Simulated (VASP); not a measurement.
A run of VASP 6.6.1 is set up as follows.

The input POSCAR:

```
VClO
1.0
    3.2999995500      0.0000000000      0.0000000000
    0.0000000000      3.7799994900      0.0000000000
    0.0000000000      0.0000000000      7.9099989300
V Cl O
2 2 2
Direct
    0.0000000000      0.5000000000      0.1148000000
    0.5000000000      0.0000000000      0.8852000000
    0.5000000000      0.5000000000      0.3279000000
    0.0000000000      0.0000000000      0.6721000000
    0.5000000000      0.5000000000      0.9542000000
    0.0000000000      0.0000000000      0.0458000000
```

The input INCAR.step1:

```
  ALGO = Normal
  EDIFF = 1E-4
  ENCUT = 520
  GGA = PE
  ISMEAR = 0
  ISPIN = 2
  LASPH = T
  LCHARG = F
  LDAU = T
  LDAUJ = 0 0 0
  LDAUL = 2 -1 -1
  LDAUTYPE = 2
  LDAUU = 2 0 0
  LMAXMIX = 4
  LREAL = F
  LWAVE = T
  MAGMOM = 2 2 0 0 0 0
  NBANDS = 39
  NELM = 150
  PREC = Accurate
  SIGMA = 0.05
```

The input INCAR.step2:

```
  ALGO = Normal
  EDIFF = 1E-7
  ENCUT = 520
  ISIF = 2
  ISMEAR = 0
  ISPIN = 2
  ISTART = 1
  LASPH = T
  LCHARG = F
  LDAU = T
  LDAUJ = 0 0 0
  LDAUL = 2 -1 -1
  LDAUPRINT = 1
  LDAUTYPE = 2
  LDAUU = 2 0 0
  LMAXMIX = 4
  LMIXTAU = T
  LORBIT = 11
  LREAL = F
  LWAVE = F
  MAGMOM = 2 2 0 0 0 0
  METAGGA = R2SCAN
  NBANDS = 39
  NELM = 150
  PREC = Accurate
  SIGMA = 0.05
```

Contents of KPOINTS:

```
k-points
0
Gamma
  6 5 3
```

Potentials or basis: VASP PAW PBE potentials, release 64 (V_sv, Cl, O).

Run with:

```console
$ cat potpaw_PBE.64/V_sv/POTCAR potpaw_PBE.64/Cl/POTCAR potpaw_PBE.64/O/POTCAR > POTCAR
$ cp INCAR.step1 INCAR
$ mpirun -np 1 vasp_std > vasp.out
$ cp INCAR.step2 INCAR
$ mpirun -np 1 vasp_std > vasp.out
```

(1) Predict the pressure.

(2) Estimate the net moment.

Answers

(1) 4.2 GPa.

(2) 4.00 μB per cell.

Caveat: the cell stands under pressure; the PAW data sets were made with another functional, which shifts forces and pressure a little.

Run time: the r2SCAN+U single point behind this (6 atoms in its input) took 5.2 min of wall time on one MPI rank of Intel Xeon 6975P-C (Granite Rapids). The host was shared with other jobs.
